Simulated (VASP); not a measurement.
# C (Fd-3m) in VASP: further runs

The runs below take C through relaxation of cell and atoms, single point, with PBE.

Everything below comes from runs of VASP 6.6.1. Logs are shortened: lines on timing, memory, paths and dates and some standing lists are left out, and cuts for length are marked.

## 1. The cell of the first run

Symmetry: Fd-3m, No. 227, cubic system. Conventional cell: a = 3.561 Å, b = 3.561 Å, c = 3.561 Å, α = 90.00°, β = 90.00°, γ = 90.00°. Within 2.1 Å of C (site symmetry -43m) lie 4 C at 1.54 Å.

## 2. Relaxation of cell and atoms, PBE, target pressure 4 GPa, at which the enthalpy is minimised

INCAR reads:

```
PREC = Accurate ; ENCUT = 600
EDIFF = 1E-7 ; ISMEAR = 0
SIGMA = 0.02 ; LREAL = False
LASPH = True ; NELM = 120
ALGO = Normal ; ISIF = 3
LWAVE = False ; LCHARG = False
GGA = PE ; IBRION = 2
NSW = 70 ; EDIFFG = -0.004
PSTRESS = 40.0 ; GGA_COMPAT = False
NELMIN = 4
```

KPOINTS reads:

```
regular mesh
0
Gamma
  18 18 18
```

POSCAR reads:

```
C
1.0
    0.0000000000      1.7803280548      1.7803280548
    1.7803280548      0.0000000000      1.7803280548
    1.7803280548      1.7803280548      0.0000000000
C
2
Direct
    0.0000000000      0.0000000000      0.0000000000
    0.2500000000      0.2500000000      0.2500000000
```

Potentials or basis: VASP PAW PBE potentials, release 64 (C).

On the command line:

```bash
> cat potpaw_PBE.64/C/POTCAR > POTCAR
> mpirun -np 1 vasp_std > vasp.out
```

OUTCAR:

```text
PREC = Accurate
   ENCUT = 600
   EDIFF = 1E-7
   ISMEAR = 0
   LREAL = False
   LASPH = True
   NELM = 120
   ISIF = 3
   GGA = PE
   IBRION = 2
   NSW = 70
   EDIFFG = -0.004
   PSTRESS = 40.0
   NELMIN = 4

 ion  position               nearest neighbor table
   1  0.000  0.000  0.000-   2 1.54   2 1.54   2 1.54   2 1.54
   2  0.250  0.250  0.250-   1 1.54   1 1.54   1 1.54   1 1.54

  LATTYP: Found a face centered cubic cell.
 ALAT       =     3.5606561096

  Lattice vectors:

 A1 = (   0.0000000000,   1.7803280548,   1.7803280548)
 A2 = (   1.7803280548,   0.0000000000,   1.7803280548)
 A3 = (   1.7803280548,   1.7803280548,   0.0000000000)

Analysis of symmetry for initial positions (statically):
=====================================================================
 Subroutine PRICEL returns:
 Original cell was already a primitive cell.

 Routine SETGRP: Setting up the symmetry group for a
 face centered cubic supercell.

 Subroutine GETGRP returns: Found 48 space group operations
 (whereof 24 operations were pure point group operations)
 out of a pool of 48 trial point group operations.

The static configuration has the point symmetry T_d .
 The point group associated with its full space group is O_h .

Analysis of symmetry for dynamics (positions and initial velocities):
=====================================================================
 Subroutine PRICEL returns:
 Original cell was already a primitive cell.

 Routine SETGRP: Setting up the symmetry group for a
 face centered cubic supercell.

 Subroutine GETGRP returns: Found 48 space group operations
 (whereof 24 operations were pure point group operations)
 out of a pool of 48 trial point group operations.

The dynamic configuration has the point symmetry T_d .
 The point group associated with its full space group is O_h .

 Subroutine INISYM returns: Found 48 space group operations
 (whereof 24 operations are pure point group operations),
 and found     1 'primitive' translations

----------------------------------------------------------------------------------------

                                     Primitive cell

  volume of cell :      11.2857

  direct lattice vectors                    reciprocal lattice vectors
     0.000000000  1.780328055  1.780328055    -0.280847116  0.280847116  0.280847116
     1.780328055  0.000000000  1.780328055     0.280847116 -0.280847116  0.280847116
     1.780328055  1.780328055  0.000000000     0.280847116  0.280847116 -0.280847116

  length of vectors
     2.517764081  2.517764081  2.517764081     0.486441474  0.486441474  0.486441474

  position of ions in fractional coordinates (direct lattice)
     0.000000000  0.000000000  0.000000000
     0.250000000  0.250000000  0.250000000

  ion indices of the primitive-cell ions
   primitive index   ion index
                 1           1
                 2           2

----------------------------------------------------------------------------------------

 KPOINTS: regular mesh

Automatic generation of k-mesh.
 Grid dimensions read from file:
 generate k-points for:   18   18   18

 Generating k-lattice:

  Cartesian coordinates                     Fractional coordinates (reciprocal lattice)
    -0.015602618  0.015602618  0.015602618     0.055555556  0.000000000  0.000000000
     0.015602618 -0.015602618  0.015602618     0.000000000  0.055555556  0.000000000
     0.015602618  0.015602618 -0.015602618     0.000000000  0.000000000  0.055555556

  Length of vectors
     0.027024526  0.027024526  0.027024526

  Shift w.r.t. Gamma in fractional coordinates (k-lattice)
     0.000000000  0.000000000  0.000000000

 Subroutine IBZKPT returns following result:
 ===========================================

 Found    195 irreducible k-points:

 Following reciprocal coordinates:
            Coordinates               Weight
  0.000000  0.000000  0.000000      1.000000
  0.055556  0.000000  0.000000      8.000000
  0.111111  0.000000  0.000000      8.000000
  0.166667  0.000000  0.000000      8.000000
  0.222222  0.000000  0.000000      8.000000
  0.277778  0.000000  0.000000      8.000000
[... 16 lines left out ...]
 -0.277778  0.055556  0.000000     24.000000
 -0.222222  0.055556  0.000000     24.000000
 [... further k-points ...]
   k-points           NKPTS =    195   k-points in BZ     NKDIM =    195   number of bands    NBANDS=      8
   number of dos      NEDOS =    301   number of ions     NIONS =      2
   total plane-waves  NPLWV =   8000
   dimension x,y,z NGX =    20 NGY =   20 NGZ =   20
   dimension x,y,z NGXF=    40 NGYF=   40 NGZF=   40
   ions per type =               2
   NGX,Y,Z   is equivalent  to a cutoff of  13.21, 13.21, 13.21 a.u.
   NGXF,Y,Z  is equivalent  to a cutoff of  26.41, 26.41, 26.41 a.u.
 SYSTEM =  unknown system
   PREC   = accura    normal or accurate (medium, high low for compatibility)
   ISTART =      0    job   : 0-new  1-cont  2-samecut
[... 37 lines left out ...]
   LRPA    =     F    only Hartree local field effects (RPA)
 conjugate gradient relaxation of ions
 non-spin polarized calculation
 Gauss-broadening in eV      SIGMA  =   0.02
  energy-cutoff  :      600.00
  volume of cell :       11.29
 maximum number of plane-waves:       388
   NGX =  9   NGY =  9   NGZ =  9

 number of electron       7.9999999 magnetization

 Free energy of the ion-electron system (eV)
  ---------------------------------------------------
  ext. energy  EPLUGINS =         0.00000000
  ---------------------------------------------------
  free energy    TOTEN  =       -18.18876493 eV

  energy without entropy =      -18.18876493  energy(sigma->0) =      -18.18876493

 E-fermi :   9.8838     XC(G=0): -13.2764

 val. band max:        9.8027318332   @ k =   0.0000   0.0000   0.0000
 cond. band min:      13.9623251458   @ k =   0.3889   0.3889   0.0000
 fundamental gap:      4.1595933126
 Fermi energy:         9.8838485259

 k-point     1 :       0.0000    0.0000    0.0000
  band No.  band energies     occupation
      1     -11.7427      2.00000
      2       9.8027      2.00000
      3       9.8027      2.00000
      4       9.8027      2.00000
      5      15.4071      0.00000
      6      15.4071      0.00000
      7      15.4071      0.00000
      8      23.2516      0.00000

 k-point     2 :       0.0556    0.0000    0.0000
  band No.  band energies     occupation
      1     -11.6570      2.00000
      2       9.2103      2.00000
      3       9.6505      2.00000
      4       9.6505      2.00000
      5      15.6058      0.00000
      6      15.6058      0.00000
      7      15.7707      0.00000
      8      23.3232      0.00000

 k-point     3 :       0.1111    0.0000    0.0000
  band No.  band energies     occupation
      1     -11.4000      2.00000
      2       7.7988      2.00000
      3       9.2642      2.00000
      4       9.2642      2.00000
      5      16.1149      0.00000
      6      16.1149      0.00000
      7      16.5140      0.00000
      8      23.5360      0.00000

 k-point     4 :       0.1667    0.0000    0.0000
  band No.  band energies     occupation
      1     -10.9732      2.00000
      2       6.0322      2.00000
      3       8.7742      2.00000
      4       8.7742      2.00000
      5      16.7557      0.00000
      6      16.7557      0.00000
      7      17.2298      0.00000
      8      23.8748      0.00000

 k-point     5 :       0.2222    0.0000    0.0000
  band No.  band energies     occupation
      1     -10.3794      2.00000
      2       4.1414      2.00000
      3       8.2790      2.00000
      4       8.2790      2.00000
      5      17.3625      0.00000
      6      17.3626      0.00000
      7      17.7828      0.00000
      8      24.2987      0.00000
[... 177 lines left out ...]
 k-point    22 :      -0.3333    0.0556    0.0000
  band No.  band energies     occupation
      1      -8.3096      2.00000
      2      -0.1348      2.00000
      3       6.7355      2.00000
      4       7.5450      2.00000
      5      18.0523      0.00000
      6      18.4281      0.00000
      7      18.7528      0.00000
      8      25.0426      0.00000

 k-point    23 :      -0.2778    0.0556    0.0000
  band No.  band energies     occupation
      1      -9.2633      2.00000
      2       1.6658      2.00000
      3       6.9813      2.00000
      4       7.9668      2.00000
      5      17.7066      0.00000
      6      18.3558      0.00000
      7      18.4971      0.00000
      8      24.6413      0.00000

 k-point    24 :      -0.2222    0.0556    0.0000
  band No.  band energies     occupation
      1     -10.0704      2.00000
      2       3.5401      2.00000
      3       7.3370      2.00000
      4       8.4473      2.00000
      5      17.2140      0.00000
      6      18.0403      0.00000
      7      18.1528      0.00000
      8      24.2414      0.00000

 [... further k-points ...]

------------------------ aborting loop because EDIFF is reached ----------------------------------------

  FORCE on cell =-STRESS in cart. coord.  units (eV):
  Direction    XX          YY          ZZ          XY          YZ          ZX
  --------------------------------------------------------------------------------------
  -------------------------------------------------------------------------------------
  Total        0.2862790      0.2862790      0.2862790      0.0000000      0.0000000     -0.0000000
  in kB       40.6415255     40.6415255     40.6415255      0.0000000      0.0000000     -0.0000000
  external PRESSURE =       0.6415255 kB  Pullay stress =      40.0000000 kB

 VOLUME and BASIS-vectors are now :
 -----------------------------------------------------------------------------
  energy-cutoff  :      600.00
  volume of cell :       11.29
      direct lattice vectors                 reciprocal lattice vectors
     0.000000000  1.780328055  1.780328055    -0.280847116  0.280847116  0.280847116
     1.780328055  0.000000000  1.780328055     0.280847116 -0.280847116  0.280847116
     1.780328055  1.780328055  0.000000000     0.280847116  0.280847116 -0.280847116

 POSITION                                       TOTAL-FORCE (eV/Angst)
 -----------------------------------------------------------------------------------
      0.00000      0.00000      0.00000         0.000000      0.000000      0.000000
      0.89016      0.89016      0.89016        -0.000000     -0.000000     -0.000000
 -----------------------------------------------------------------------------------
    total drift:                                0.000000      0.000000      0.000000

  FREE ENERGIE OF THE ION-ELECTRON SYSTEM (eV)
  ---------------------------------------------------
  free  energy   TOTEN  =       -18.1887649334 eV

  energy  without entropy=      -18.1887649334  energy(sigma->0) =      -18.18876493

  enthalpy is  TOTEN    =       -17.9070048213 eV   P V=        0.2817601121

 reached required accuracy - stopping structural energy minimisation
```

Run time: 15 s. Hardware: 1 thread of Intel Xeon (Emerald Rapids), shared host; peak memory 0.13 GiB.

What came out:

```yaml
Free_energy: -18.1888 eV
Pressure_after_relaxing: 4.1 GPa
Band_gap_on_the_k_mesh: 4.16 eV (least direct gap 5.60 eV)
```

Final structure:
```cif
data_structure
_symmetry_space_group_name_H-M 'P 1'
_symmetry_Int_Tables_number 1
_cell_length_a 2.5178
_cell_length_b 2.5178
_cell_length_c 2.5178
_cell_angle_alpha 60.000
_cell_angle_beta 60.000
_cell_angle_gamma 60.000
_cell_volume 11.29
loop_
_atom_site_label
_atom_site_type_symbol
_atom_site_fract_x
_atom_site_fract_y
_atom_site_fract_z
_atom_site_occupancy
C1 C 0.00000 0.00000 0.00000 1
C2 C 0.25000 0.25000 0.25000 1
```

Caveat: the relaxation stopped at its first step, so nothing moved; the cell is relaxed towards a set pressure, so the run minimises the enthalpy, not the energy.

## 3. Relaxation of cell and atoms, PBE, target pressure 1e-06 GPa, at which the enthalpy is minimised

This run uses another cell than the first one, of 5.68 Å³/atom.

INCAR reads:

```
SYSTEM = C
PREC     = Accurate       ! precision mode
ENCUT    = 600            ! plane-wave cutoff, eV
EDIFF    = 1E-7           ! SCF threshold, eV
ISMEAR   = 0              ! smearing method
SIGMA    = 0.02           ! smearing width, eV
LREAL    = .False.        ! projectors in reciprocal space
LASPH    = .True.         ! aspherical terms in the spheres
NELM     = 120            ! most SCF steps
ALGO     = Normal         ! electronic algorithm
ISIF     = 3              ! what is computed and relaxed
LWAVE    = .False.        ! write WAVECAR
LCHARG   = .False.        ! write CHGCAR
GGA      = PE             ! functional
IBRION   = 2              ! ionic algorithm
NSW      = 70             ! ionic steps
EDIFFG   = -0.004         ! ionic threshold
PSTRESS  = 9.999999999999999e-06
GGA_COMPAT= .False.      
NELMIN   = 4
```

KPOINTS reads:

```
Automatic mesh
0
Gamma
  18 18 18
  0 0 0
```

POSCAR reads:

```
C
1.0
    0.0000000000      1.7844019662      1.7844019662
    1.7844019662      0.0000000000      1.7844019662
    1.7844019662      1.7844019662      0.0000000000
C
2
Direct
    0.0000000000      0.0000000000      0.0000000000
    0.2500000000      0.2500000000      0.2500000000
```

Potentials or basis: VASP PAW PBE potentials, release 64 (C).

On the command line:

```bash
> cat potpaw_PBE.64/C/POTCAR > POTCAR
> mpirun -np 1 vasp_std > vasp.out
```

It took 11 s on 1 thread of Intel Xeon 8481C, shared host; peak memory 0.13 GiB.

The run converged. Its results:

* Free energy: -18.1904 eV
* Relaxed volume: 5.69 Å³/atom
* Relaxed cell: a = 2.525 Å, b = 2.525 Å, c = 2.525 Å, α = 60.00°, β = 60.00°, γ = 60.00°
* Space group after relaxing (to 0.1 Å): Fd-3m (No. 227)
* Energy change on relaxing (the run minimises the enthalpy): -0.0 meV/atom
* Ionic steps: 3
* Pressure after relaxing: 0.0 GPa
* Band gap on the k mesh: 4.14 eV (least direct gap 5.58 eV)

Final structure:
```
CELL_PARAMETERS angstrom
0.00000 1.78578 1.78578
1.78578 0.00000 1.78578
1.78578 1.78578 0.00000
ATOMIC_POSITIONS crystal
C 0.00000 0.00000 0.00000
C 0.25000 0.25000 0.25000
```

Levels at points of the mesh, in eV from the valence-band top:
```tsv
k point	band 2	band 3	band 4	band 5	band 6	band 7
(0.00, 0.00, 0.00)	0.00	0.00	0.00	5.58	5.58	5.58
(0.50, 0.00, 0.00)	-13.33	-2.79	-2.79	8.44	8.44	8.79
(0.50, 0.50, 0.00)	-12.74	-6.27	-6.27	4.75	4.75	16.74
```

Caveat: the cell is relaxed towards a set pressure, so the run minimises the enthalpy, not the energy.

## 4. Single point, PBE

This run uses another cell than the first one, of 5.62 Å³/atom.

INCAR reads:

```
  ALGO = Normal
  EDIFF = 1E-6
  ENCUT = 600
  GGA = PE
  GGA_COMPAT = False
  ISIF = 2
  ISMEAR = 0
  LASPH = True
  LCHARG = True
  LELF = True
  LREAL = False
  LVHAR = True
  LWAVE = False
  NBANDS = 11
  NELM = 120
  PREC = Accurate
  SIGMA = 0.02
```

KPOINTS reads:

```
k-points
0
Gamma
  18 18 18
```

POSCAR reads:

```
C
1.0
    0.0000000000      1.7777059803      1.7777059803
    1.7777059803      0.0000000000      1.7777059803
    1.7777059803      1.7777059803      0.0000000000
C
2
Direct
    0.0000000000      0.0000000000      0.0000000000
    0.2500000000      0.2500000000      0.2500000000
```

On the command line:

```bash
> cat potpaw_PBE.64/C/POTCAR > POTCAR
> mpirun -np 1 vasp_std > vasp.out
```

Wall time 21 s (1 thread of Intel Xeon 8481C, shared host); peak memory 0.14 GiB.

It converged, with:

| Item | Value |
| --- | --- |
| Free energy | -18.1870 eV |
| Pressure | 6.1 GPa |
| Band gap on the k mesh | 4.17 eV (least direct gap 5.62 eV) |

Levels at points of the mesh, in eV from the valence-band top:
```tsv
k point	band 1	band 2	band 3	band 4	band 5	band 6	band 7	band 8	band 9
(0.00, 0.00, 0.00)	-21.61	0.00	0.00	0.00	5.62	5.62	5.62	13.55	19.42
(0.50, 0.00, 0.00)	-15.78	-13.48	-2.82	-2.82	8.50	8.50	8.98	15.78	22.03
(0.50, 0.50, 0.00)	-12.83	-12.83	-6.36	-6.36	4.78	4.78	16.95	16.95	23.40
```

Caveat: the cell stands under pressure. A k mesh can miss the band edges.

## 5. Single point, PBE

This run uses another cell than the first one, of 5.66 Å³/atom.

INCAR reads:

```
SYSTEM = C
PREC = Accurate
ENCUT = 600
EDIFF = 1E-6
ISMEAR = 0
SIGMA = 0.02
LREAL = .FALSE.
LASPH = .TRUE.
NELM = 120
ALGO = Normal
ISIF = 2
LWAVE = .FALSE.
LCHARG = .FALSE.
GGA = PE
NBANDS = 11
GGA_COMPAT = .FALSE.
```

KPOINTS reads:

```
Automatic mesh
0
G
  18 18 18
  0 0 0
```

POSCAR reads:

```
C
1.0
    0.0000000000      1.7824551607      1.7824551607
    1.7824551607      0.0000000000      1.7824551607
    1.7824551607      1.7824551607      0.0000000000
C
2
Direct
    0.0000000000      0.0000000000      0.0000000000
    0.2500000000      0.2500000000      0.2500000000
```

On the command line:

```bash
> cat potpaw_PBE.64/C/POTCAR > POTCAR
> mpirun -np 1 vasp_std > vasp.out
```

Run time: 22 s. Hardware: 1 thread of Intel Xeon 8481C, shared host; peak memory 0.13 GiB.

Results (log left out):

- Free energy: -18.1898 eV
- Pressure: 2.5 GPa
- Band gap on the k mesh: 4.15 eV (least direct gap 5.59 eV)

Levels at points of the mesh, in eV from the valence-band top:
```tsv
k point	band 1	band 2	band 3	band 4	band 5	band 6	band 7	band 8	band 9
(0.00, 0.00, 0.00)	-21.50	0.00	0.00	0.00	5.59	5.59	5.59	13.37	19.31
(0.50, 0.00, 0.00)	-15.71	-13.39	-2.80	-2.80	8.47	8.47	8.87	15.71	21.91
(0.50, 0.50, 0.00)	-12.78	-12.78	-6.31	-6.31	4.76	4.76	16.83	16.83	23.25
```

A k mesh can miss the band edges.

## 6. Single point, PBE

This run uses another cell than the first one, of 5.59 Å³/atom.

INCAR reads:

```
ALGO = Normal
EDIFF = 1E-6
ENCUT = 600
GGA = PE
GGA_COMPAT = False
ISIF = 2
ISMEAR = 0
LASPH = True
LCHARG = False
LREAL = False
LWAVE = False
NBANDS = 11
NELM = 120
PREC = Accurate
SIGMA = 0.02
```

KPOINTS reads:

```
k-points
0
Gamma
  18 18 18
```

POSCAR reads:

```
C
1.0
    0.0000000000      1.7751282033      1.7751282033
    1.7751282033      0.0000000000      1.7751282033
    1.7751282033      1.7751282033      0.0000000000
C
2
Direct
    0.0000000000      0.0000000000      0.0000000000
    0.2500000000      0.2500000000      0.2500000000
```

Potentials or basis: VASP PAW PBE potentials, release 64 (C).

On the command line:

```bash
> cat potpaw_PBE.64/C/POTCAR > POTCAR
> mpirun -np 1 vasp_std > vasp.out
```

Run time: 21 s. Hardware: 1 thread of Intel Xeon 8481C, shared host; peak memory 0.13 GiB.

It converged, with:

| Quantity | Value |
| --- | --- |
| Free energy | -18.1846 eV |
| Pressure | 8.1 GPa |
| Band gap on the k mesh | 4.18 eV (least direct gap 5.63 eV) |

Levels at points of the mesh, in eV from the valence-band top:
```csv
k point,band 1,band 2,band 3,band 4,band 5,band 6,band 7,band 8,band 9
"(0.00, 0.00, 0.00)",-21.66,0.00,0.00,0.00,5.63,5.63,5.63,13.65,19.47
"(0.50, 0.00, 0.00)",-15.81,-13.53,-2.84,-2.84,8.52,8.52,9.04,15.82,22.09
"(0.50, 0.50, 0.00)",-12.86,-12.86,-6.38,-6.38,4.79,4.79,17.02,17.02,23.49
```

Caveat: the cell stands under pressure. A k mesh can miss the band edges.

## 7. Summary

| task | cell | gap on the mesh (eV) | pressure (GPa) |
| --- | --- | --- | --- |
| relaxation of cell and atoms | relaxed to 4 GPa from a = 2.518 Å, angles 60.0°, 2 atoms | 4.16 | 4.1 |
| relaxation of cell and atoms | relaxed to 1e-06 GPa from a = 2.524 Å, angles 60.0°, 2 atoms | 4.14 | 0.0 |
| single point | a = 2.514 Å, angles 60.0°, 2 atoms | 4.17 | 6.1 |
| single point | a = 2.521 Å, angles 60.0°, 2 atoms | 4.15 | 2.5 |
| single point | a = 2.510 Å, angles 60.0°, 2 atoms | 4.18 | 8.1 |

Alike in all rows: level PBE; potentials or basis VASP PAW PBE potentials, release 64 (C); no spin polarisation; k mesh 18 × 18 × 18; cutoff (eV) 600; smearing gaussian 0.02 eV.

Caveats: the cell is relaxed towards a set pressure, so the run minimises the enthalpy, not the energy (at least some runs); the cell stands under pressure (at least some runs); the relaxation stopped at its first step, so nothing moved (at least some runs).

Total energies depend on the potentials used, so only differences within one code and one set of settings carry meaning.
